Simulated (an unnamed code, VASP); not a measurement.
**GaSb: VASP beside the unnamed code**

```
Ga Sb
1.0
     0.01581    3.07064    3.04259
     3.07064    0.01581    3.04259
     3.08645    3.08645    0.00000
Ga Sb
1 1
Direct
  0.00077 0.00077 0.99923
  0.24923 0.24923 0.25077
```

Change from the starting cell: strained cell.

Alike in both runs: functional PBEsol; k mesh 10 × 10 × 10; occupations gaussian, width 0.1 eV; no spin polarisation.

The unnamed code relaxed the structure, and its values are those at the end. VASP's run is a single point on that final structure, the one shown.

|  | VASP | unnamed code |
| --- | --- | --- |
| version | VASP 6.6.1 | unnamed code |
| potentials or method | VASP PAW PBE potentials, release 64 (Ga_d, Sb) | scalar-relativistic, plane waves, PAW |
| plane-wave cutoff (eV) | 500 | 600 |
| valence electrons in the cell | 18 | 28 |

|  | VASP | unnamed code | unnamed code less VASP |
| --- | --- | --- | --- |
| gap on the k mesh at the Fermi level (eV) | none | none | - |
| pressure (GPa) | -0.2 | -0.3 | -0.08 |

VASP's potentials were made for PBE, not for PBEsol, and the unnamed code warns of the same on its side. A gap of «none» marks a metal or a gap that the smearing closes. VASP's potentials hold 18 valence electrons a cell and the unnamed code's 28, so a difference there can come from the potentials and not from the codes. The unnamed code's warnings: stress scf threshold loose.

Neither program's run includes spin-orbit coupling.

Cost of the runs:

- unnamed code: 13 s of wall time on 3 threads of an Intel Xeon at 2.3 GHz, started by `dft run input.yaml --threads 3 --pin off --max-ram 6144MiB --backend cpu --events-out ev --progress --plain --runs-dir out`.

Each time is that of a single run on a host shared with other jobs, which can slow it. The unnamed code's time covers its whole relaxation, of 2 steps. The unnamed code was a development build. These times show the scale of the cost.
